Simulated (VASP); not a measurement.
Here is a VASP 6.6.1 calculation.

INCAR

```
SYSTEM = Li36Nb36CuO108
PREC     = Accurate       ! precision mode
ENCUT    = 520            ! plane-wave cutoff, eV
EDIFF    = 1E-7           ! SCF threshold, eV
ISMEAR   = -1             ! smearing method
SIGMA    = 0.01           ! smearing width, eV
LREAL    = Auto         
LASPH    = .True.         ! aspherical terms in the spheres
NELM     = 150            ! most SCF steps
ALGO     = Normal         ! electronic algorithm
ISIF     = 2              ! what is computed and relaxed
LWAVE    = .False.        ! write WAVECAR
LCHARG   = .False.        ! write CHGCAR
ISPIN    = 2              ! spin polarisation
MAGMOM   = 0 0 0 0 0 0 0 0 0 0 0 0 0 0 0 0 0 0 0 0 0 0 0 0 0 0 0 0 0 0 0 0 0 0 0 0 0 0 0 0 0 0.04 0 0.03 0.08 0 0.09 0 0 0 0 0 0 0 0 0 0 0 0 0 0.04 0 0.03 0 0 0 0 0 0 0.08 0 0.1 0 0 0 0 0 0 0 0 0 0 0 0 0 0 0 -0.01 0 0 0 0 0 0 0 0 0 0 0 0 0 0 0 0 0 0 0 0 0 0 0 0 0 0 0 0 0 0 0 0 0 0 0 0 0 0 0 0 0 0 0 0 0 0 0 0 0 0 0 0 0 0 0 0 0 0 0 0 0 0 0 0 0 0 0 0 0 0 0 0 0 0 0 0 0 0 0 0 0 -0.01 0 0 -0.01 0 -0.01 -0.01 0 0 -0.01 0 0 ! initial moments
LORBIT   = 11             ! projections on sites
NUPDOWN  = 1.0            ! fixed moment
LMAXMIX  = 4              ! l up to which the mixer works
GGA      = PE             ! functional
NBANDS   = 718            ! bands
NCORE    = 2
```

The input KPOINTS:

```
regular mesh
0
Gamma
  1 1 1
  0 0 0
```

POSCAR

```
Li36Nb36CuO108
1.0
   -7.7848504100     13.4837564300      0.0000000000
  -15.5697008100      0.0000000000      0.0000000000
   -5.1899002700      2.9963903200      9.3444465000
Li Nb O Cu
36 36 108 1
Direct
    0.0945771606      0.0942617366      0.0753054769
    0.2645020045      0.2611296109      0.3297829358
    0.0924825184      0.0951453148      0.5785882556
    0.2614992564      0.2620944659      0.8262033498
    0.0889735057      0.4301976335      0.0766088179
    0.2618907572      0.5942937629      0.3262778593
[... 173 lines left out ...]
    0.8710145928      0.9540046228      0.6539736730
    0.5177346523      0.2605278911      0.0188300077
```

Potentials or basis: VASP PAW PBE potentials, release 64 (Li_sv, Nb_sv, O, Cu).

Command:

```sh
$ cat potpaw_PBE.64/Li_sv/POTCAR potpaw_PBE.64/Nb_sv/POTCAR potpaw_PBE.64/O/POTCAR potpaw_PBE.64/Cu/POTCAR > POTCAR
$ mpirun -np 8 vasp_gam > vasp.out
```

Problem. Estimate the largest force.

Solution. 0.247 eV/Å.

Caveat: the k points lie up to 0.67 Å⁻¹ apart; the total moment is fixed, so each spin has its own Fermi level and the state may be an excited one.

Time and hardware: the PBE single point behind this (181 atoms in its input) took 37 min (wall time) on 8 MPI ranks of Intel Xeon Platinum 8259CL (Skylake/Cascade Lake). The host was shared with other jobs.
